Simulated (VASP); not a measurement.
Input of a VASP 6.6.1 run:

INCAR

```
SYSTEM = Rh
  PREC = Accurate
  ENCUT = 520
  EDIFF = 1E-7
  ISMEAR = 0
  SIGMA = 0.15
  LREAL = .False.
  LASPH = .True.
  NELM = 100
  ALGO = Fast
  ISIF = 2
  LWAVE = .False.
  LCHARG = .True.
  GGA = PS
  LELF = .True.
  LVHAR = .True.
  NBANDS = 14
```

File KPOINTS:

```
Automatic mesh
0
Gamma
  22 22 22
  0 0 0
```

Contents of POSCAR:

```
Rh
1.0
    0.0000000000      1.9966275000      1.8540112500
    1.9966275000      0.0000000000      1.8540112500
    1.9966275000      1.9966275000      0.0000000000
Rh
1
Direct
    0.0000000000      0.0000000000      0.0000000000
```

Potentials or basis: VASP PAW PBE potentials, release 64 (Rh_pv).

Launch:

```sh
$ cat potpaw_PBE.64/Rh_pv/POTCAR > POTCAR
$ mpirun -np 1 vasp_std > vasp.out
```

Q: Predict the band gap on the k mesh.

A: Zero (an odd number of electrons rules out a gap without spin polarisation).

Q: What does it give for the pressure?

A: -20.5 GPa.

Stress tensor (GPa, compression positive):
```
-25.02   0.00   0.00
  0.00 -25.02   0.00
  0.00   0.00 -11.47
```

Caveat: the cell differs from its parent crystal (strain +0.050 along x and y, -0.025 along z); the stress differs along the axes, from -25 to -11 GPa; the PAW data sets were made with another functional, which shifts forces and pressure a little.

Run time: the PBEsol single point behind this took 3 min of wall time on one MPI rank of Intel Xeon Platinum 8375C (Ice Lake). The host was shared with other jobs, which can slow a run.
